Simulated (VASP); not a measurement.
# Mg (P6_3/mmc) in VASP: vibrations by perturbation theory with PBE

Aim: the vibrations by perturbation theory of Mg with PBE.

Everything below comes from runs of VASP 6.6.1. Logs are shortened: lines on timing, memory, paths and dates and some standing lists are left out, and cuts for length are marked.

## 1. The cell of the first run

It takes space group P6_3/mmc (No. 194, hexagonal). The conventional cell has a = 3.209 Å, b = 3.209 Å, c = 5.211 Å, α = 90.00°, β = 90.00°, γ = 120.00°. Within 4.2 Å of Mg (site symmetry -6m2) lie 12 Mg at 3.20 to 3.21 Å.

## 2. Vibrations by perturbation theory, PBE

Contents of INCAR:

```
PREC     = Accurate       # precision mode
ENCUT    = 600            # plane-wave cutoff, eV
EDIFF    = 1E-8           # SCF threshold, eV
ISMEAR   = -1             # smearing method
SIGMA    = 0.1            # smearing width, eV
LREAL    = False          # projectors in reciprocal space
LASPH    = True           # aspherical terms in the spheres
NELM     = 120            # most SCF steps
ALGO     = Normal         # electronic algorithm
ISIF     = 2              # what is computed and relaxed
LWAVE    = False          # write WAVECAR
LCHARG   = True           # write CHGCAR
GGA      = PE             # functional
NBANDS   = 9              # bands
IBRION   = 8              # ionic algorithm
NSW      = 1              # ionic steps
GGA_COMPAT= False
```

Contents of KPOINTS:

```
regular mesh
0
Gamma
  8 8 5
```

Contents of POSCAR:

```
Mg
1.0
    3.2094000000      0.0000000000      0.0000000000
   -1.6047000000      2.7794219309      0.0000000000
    0.0000000000      0.0000000000      5.2108000000
Mg
2
Direct
    0.3333333333      0.6666666667      0.2500000000
    0.6666666667      0.3333333333      0.7500000000
```

Potentials or basis: VASP PAW PBE potentials, release 64 (Mg).

Started as:

```bash
$ cat potpaw_PBE.64/Mg/POTCAR > POTCAR
$ mpirun -np 1 vasp_std > vasp.out
```

OUTCAR:

```text
PREC = Accurate
   ENCUT = 600
   EDIFF = 1E-8
   ISMEAR = -1
   LREAL = False
   LASPH = True
   NELM = 120
   ISIF = 2
   GGA = PE
   IBRION = 8
   NSW = 1

 ion  position               nearest neighbor table
   1  0.333  0.667  0.250-   2 3.20   2 3.20   2 3.20   2 3.20   2 3.20   2 3.20
   2  0.667  0.333  0.750-   1 3.20   1 3.20   1 3.20   1 3.20   1 3.20   1 3.20

  LATTYP: Found a hexagonal cell.
 ALAT       =     3.2094000000
 C/A-ratio  =     1.6236056584

  Lattice vectors:

 A1 = (   3.2094000000,   0.0000000000,   0.0000000000)
 A2 = (  -1.6047000000,   2.7794219309,   0.0000000000)
 A3 = (   0.0000000000,   0.0000000000,   5.2108000000)

Analysis of symmetry for initial positions (statically):
=====================================================================
 Subroutine PRICEL returns:
 Original cell was already a primitive cell.

 Routine SETGRP: Setting up the symmetry group for a
 hexagonal supercell.

 Subroutine GETGRP returns: Found 24 space group operations
 (whereof 12 operations were pure point group operations)
 out of a pool of 24 trial point group operations.

The static configuration has the point symmetry D_3d.
 The point group associated with its full space group is D_6h.

Analysis of symmetry for dynamics (positions and initial velocities):
=====================================================================
 Subroutine PRICEL returns:
 Original cell was already a primitive cell.

 Routine SETGRP: Setting up the symmetry group for a
 hexagonal supercell.

 Subroutine GETGRP returns: Found 24 space group operations
 (whereof 12 operations were pure point group operations)
 out of a pool of 24 trial point group operations.

The dynamic configuration has the point symmetry D_3d.
 The point group associated with its full space group is D_6h.

 Subroutine INISYM returns: Found 24 space group operations
 (whereof 12 operations are pure point group operations),
 and found     1 'primitive' translations

----------------------------------------------------------------------------------------

                                     Primitive cell

  volume of cell :      46.4818

  direct lattice vectors                    reciprocal lattice vectors
     3.209400000  0.000000000  0.000000000     0.311584720  0.179893522  0.000000000
    -1.604700000  2.779421931  0.000000000     0.000000000  0.359787044  0.000000000
     0.000000000  0.000000000  5.210800000     0.000000000  0.000000000  0.191909112

  length of vectors
     3.209400000  3.209400000  5.210800000     0.359787044  0.359787044  0.191909112

  position of ions in fractional coordinates (direct lattice)
     0.333333333  0.666666667  0.250000000
     0.666666667  0.333333333  0.750000000

  ion indices of the primitive-cell ions
   primitive index   ion index
                 1           1
                 2           2

----------------------------------------------------------------------------------------

 KPOINTS: regular mesh

Automatic generation of k-mesh.
 Grid dimensions read from file:
 generate k-points for:    8    8    5

 Generating k-lattice:

  Cartesian coordinates                     Fractional coordinates (reciprocal lattice)
     0.038948090  0.022486690  0.000000000     0.125000000  0.000000000  0.000000000
     0.000000000  0.044973380  0.000000000     0.000000000  0.125000000  0.000000000
     0.000000000  0.000000000  0.038381822     0.000000000  0.000000000  0.200000000

  Length of vectors
     0.044973380  0.044973380  0.038381822

  Shift w.r.t. Gamma in fractional coordinates (k-lattice)
     0.000000000  0.000000000  0.000000000
[... 95 lines left out ...]
  ext. energy  EPLUGINS =         0.00000000
  ---------------------------------------------------
  free energy    TOTEN  =        -3.04822904 eV

  energy without entropy =       -3.02812954  energy(sigma->0) =       -3.03817929

 E-fermi :   2.5839     XC(G=0):  -8.4529

 val. band max:        2.5544121502   @ k =   0.2500   0.2500   0.2000
 cond. band min:       2.8442830837   @ k =   0.3750   0.1250   0.4000
 fundamental gap:      0.2898709335
 Fermi energy:         2.5838846563

 k-point     1 :       0.0000    0.0000    0.0000
  band No.  band energies     occupation
      1      -4.3090      2.00000
      2       0.9050      2.00000
      3       1.3285      1.99999
      4      13.4387      0.00000
      5      13.4387      0.00000
      6      13.5272      0.00000
      7      13.5272      0.00000
      8      14.3289      0.00000
      9      15.8795      0.00000
[... 265 lines left out ...]
 k-point    24 :       0.3750   -0.0000    0.4000
  band No.  band energies     occupation
      1      -0.7406      2.00000
      2       0.3183      2.00000
      3       3.9331      0.00000
      4       4.9509      0.00000
      5       8.5748      0.00000
      6      10.3868      0.00000
      7      10.7318      0.00000
      8      11.3232      0.00000
      9      12.0539      0.00000

 [... further k-points ...]

------------------------ aborting loop because EDIFF is reached ----------------------------------------

  FORCE on cell =-STRESS in cart. coord.  units (eV):
  Direction    XX          YY          ZZ          XY          YZ          ZX
  --------------------------------------------------------------------------------------
  -------------------------------------------------------------------------------------
  Total       -0.1621563     -0.1621563     -0.1487553      0.0000000     -0.0000000      0.0000000
  in kB       -5.5893550     -5.5893550     -5.1274351      0.0000000     -0.0000000      0.0000000
  external PRESSURE =      -5.4353817 kB  Pullay stress =       0.0000000 kB

 VOLUME and BASIS-vectors are now :
 -----------------------------------------------------------------------------
  energy-cutoff  :      600.00
  volume of cell :       46.48
      direct lattice vectors                 reciprocal lattice vectors
     3.209400000  0.000000000  0.000000000     0.311584720  0.179893522  0.000000000
    -1.604700000  2.779421931  0.000000000     0.000000000  0.359787044  0.000000000
     0.000000000  0.000000000  5.210800000     0.000000000  0.000000000  0.191909112

 POSITION                                       TOTAL-FORCE (eV/Angst)
 -----------------------------------------------------------------------------------
     -0.00000      1.85295      1.30270        -0.000000      0.000000      0.000000
      1.60470      0.92647      3.90810         0.000000     -0.000000      0.000000
 -----------------------------------------------------------------------------------
    total drift:                                0.000000     -0.000000      0.000000

  FREE ENERGIE OF THE ION-ELECTRON SYSTEM (eV)
  ---------------------------------------------------
  free  energy   TOTEN  =        -3.0482290398 eV

  energy  without entropy=       -3.0281295449  energy(sigma->0) =       -3.03817929

[... ionic steps 2 to 3 ...]

--------------------------------------- Ionic step        4  -------------------------------------------

------------------------ aborting loop because EDIFF is reached ----------------------------------------

[... ionic steps 5 to 5 ...]

--------------------------------------- Ionic step        6  -------------------------------------------

 Free energy of the ion-electron system (eV)
  ---------------------------------------------------
  ---------------------------------------------------
  free energy    TOTEN  =        -0.00391485 eV

  energy without entropy =       -0.00391485

------------------------ aborting loop because EDIFF is reached ----------------------------------------

 INTERNAL STRAIN TENSOR  FOR ION    1  DIRECTION 3   (eV/Angst):
 -----------------------------------------------------------------------------
     0.00211  0.00000  0.00000
     0.00000  0.00211  0.00000
     0.00000  0.00000 -0.00395

 INTERNAL STRAIN TENSOR FOR ION    2 for displacements in x,y,z  (eV/Angst):
          X           Y           Z          XY          YZ          ZX
  --------------------------------------------------------------------------------
  x     0.00000     0.00000     0.00000     0.74315     0.00000     0.00000
  y     0.74315    -0.74315     0.00000     0.00000     0.00000     0.00000
  z     0.00000     0.00000     0.00000     0.00000     0.00000     0.00000

 SECOND DERIVATIVES (NOT SYMMETRIZED)
 ------------------------------------
               1X          1Y          1Z          2X          2Y          2Z
  1X    -0.680880    0.000000    0.000000    0.680880    0.000000    0.000000
  1Y     0.000000   -0.680880    0.000000    0.000000    0.680880    0.000000
  1Z    -0.000000    0.000000   -2.531981    0.000000   -0.000000    2.531981
  2X     0.680880    0.000000    0.000000   -0.680880    0.000000    0.000000
  2Y     0.000000    0.680880    0.000000    0.000000   -0.680880    0.000000
  2Z     0.000000   -0.000000    2.531981   -0.000000    0.000000   -2.531981

 Eigenvectors and eigenvalues of the dynamical matrix
 ----------------------------------------------------

   1 f  =    7.135890 THz    44.836119 2PiTHz  238.027666 cm-1    29.511656 meV
             X         Y         Z           dx          dy          dz
     -0.000000  1.852948  1.302700    -0.000000    0.000000   -0.707107
      1.604700  0.926474  3.908100     0.000000    0.000000    0.707107
[... 11 lines left out ...]
   4 f  =    0.000000 THz     0.000000 2PiTHz    0.000000 cm-1     0.000000 meV
             X         Y         Z           dx          dy          dz
     -0.000000  1.852948  1.302700     0.000000   -0.000000    0.707107
      1.604700  0.926474  3.908100    -0.000000    0.000000    0.707107

   5 f/i=    0.000000 THz     0.000000 2PiTHz    0.000001 cm-1     0.000000 meV
             X         Y         Z           dx          dy          dz
     -0.000000  1.852948  1.302700    -0.000000    0.707107    0.000000
      1.604700  0.926474  3.908100    -0.000000    0.707107    0.000000

   6 f/i=    0.000000 THz     0.000000 2PiTHz    0.000001 cm-1     0.000000 meV
             X         Y         Z           dx          dy          dz
     -0.000000  1.852948  1.302700    -0.707107   -0.000000   -0.000000
      1.604700  0.926474  3.908100    -0.707107   -0.000000    0.000000

--------------------------------------------------------------------------------------------------------

 ELASTIC MODULI CONTR FROM IONIC RELAXATION (kBar)
 Direction    XX          YY          ZZ          XY          YZ          ZX
 --------------------------------------------------------------------------------
 XX         -27.9580     27.9580     -0.0000      0.0000      0.0000      0.0000
 YY          27.9580    -27.9580     -0.0000     -0.0000      0.0000      0.0000
 ZZ          -0.0000     -0.0000     -0.0000      0.0000      0.0000      0.0000
 XY           0.0000     -0.0000      0.0000    -27.9580      0.0000      0.0000
 YZ           0.0000      0.0000      0.0000      0.0000      0.0000      0.0000
 ZX           0.0000      0.0000      0.0000      0.0000      0.0000      0.0000
 --------------------------------------------------------------------------------
```

It took 95 s on 1 thread of AMD EPYC (Zen 3), shared host; peak memory 0.24 GiB.

Results:

| Quantity | Value |
| --- | --- |
| Highest phonon frequency at Γ | 238 cm⁻¹ |

Phonon frequencies in cm⁻¹ (negative: imaginary):
| q point | frequencies |
| --- | --- |
| (0.000, 0.000, 0.000) | 0 0 0 123 123 238 |
